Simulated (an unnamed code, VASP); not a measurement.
## One calculation of PbO, two programs

```xyz
8
Lattice="3.9880 0.0000 0.0000 0.0000 3.9880 0.0000 0.0000 0.0000 22.4439" Properties=species:S:1:pos:R:3 pbc="T T T"
Pb    0.0000    1.9940    7.4955
Pb    1.9940    0.0000    9.8682
Pb    0.0000    1.9940   12.5756
Pb    1.9940    0.0000   14.9484
O     0.0000    0.0000    8.6813
O     1.9940    1.9940    8.6813
O     0.0000    0.0000   13.7626
O     1.9940    1.9940   13.7626
```

Alike in both runs: functional PBEsol; k mesh 7 × 7 × 1; occupations gaussian, width 0.05 eV; no spin polarisation.

The unnamed code relaxed the structure, and its values are those at the end. VASP's run is a single point on that final structure, the one shown.

|  | VASP | unnamed code |
| --- | --- | --- |
| version | VASP 6.6.1 | unnamed code |
| potentials or method | VASP PAW PBE potentials, release 64 (Pb_d, O) | scalar-relativistic, plane waves, PAW |
| plane-wave cutoff (eV) | 520 | 420 |
| valence electrons in the cell | 80 | 80 |

```tsv
	VASP	unnamed code	unnamed code less VASP
gap on the k mesh at the Fermi level (eV)	2.13	2.15	+0.024
least direct gap on the mesh (eV)	2.14	2.16	+0.023
rms of the force components (eV/Å)	0.018	0.000	-0.0179
```

VASP's potentials were made for PBE, not for PBEsol. The functional is the same, so the differences come from potentials, cutoffs and numerics. The unnamed code's warnings: xc potential rough in thin density.

Neither program's run includes spin-orbit coupling.

Cost of the runs:

|  | unnamed code | VASP |
| --- | --- | --- |
| wall time | 55 s | not given |
| run on | 2 threads | 1 core |
| processor | Arm Neoverse V1 | Intel Xeon Platinum 8488C (Sapphire Rapids) |
| launch command | `dft run input.yaml --threads 2 --pin off --max-ram 5632MiB --backend cpu --events-out ev --progress --plain --runs-dir out` | `mpirun -np 1 vasp_std > vasp.out` |

Each time is that of a single run on a host shared with other jobs, which can slow it. The unnamed code's time covers its whole relaxation, of 5 steps. The unnamed code was a development build.
